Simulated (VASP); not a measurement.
A run of VASP 6.6.1 is set up as follows.

The input INCAR:

```
PREC = Accurate
ENCUT = 520
EDIFF = 1E-6
ISMEAR = -1
SIGMA = 0.1
LREAL = False
LASPH = True
NELM = 60
ALGO = Normal
ISIF = 2
LWAVE = False
LCHARG = True
GGA = RE
LELF = True
LVHAR = True
NBANDS = 26
```

File KPOINTS:

```
Automatic mesh
0
Gamma
  9 9 13
```

Contents of POSCAR:

```
Nb
1.0
    4.8372848588      0.0000000000      0.0000000000
   -2.4186424294      4.1892115730      0.0000000000
    0.0000000000      0.0000000000      2.6625342651
Nb
3
Direct
    1.0000000000      1.0000000000      0.0000000000
    0.3333333333      0.6666666667      0.5000000000
    0.6666666667      0.3333333333      0.5000000000
```

Potentials or basis: VASP PAW PBE potentials, release 64 (Nb_sv).

The run is started by

```sh
$ cat potpaw_PBE.64/Nb_sv/POTCAR > POTCAR
$ mpirun -np 1 vasp_std > vasp.out
```

(1) Predict the pressure.

(2) Predict the band gap on the k mesh.

Answers

(1) 6.7 GPa.

(2) zero (an odd number of electrons rules out a gap without spin polarisation).

Caveat: the cell stands under pressure; the PAW data sets were made with another functional, which shifts forces and pressure a little.

Run time: the revPBE single point behind this (3 atoms in its input) took 43 s of wall time on one MPI rank of Intel Xeon 6975P-C (Granite Rapids). The host was shared with other jobs.
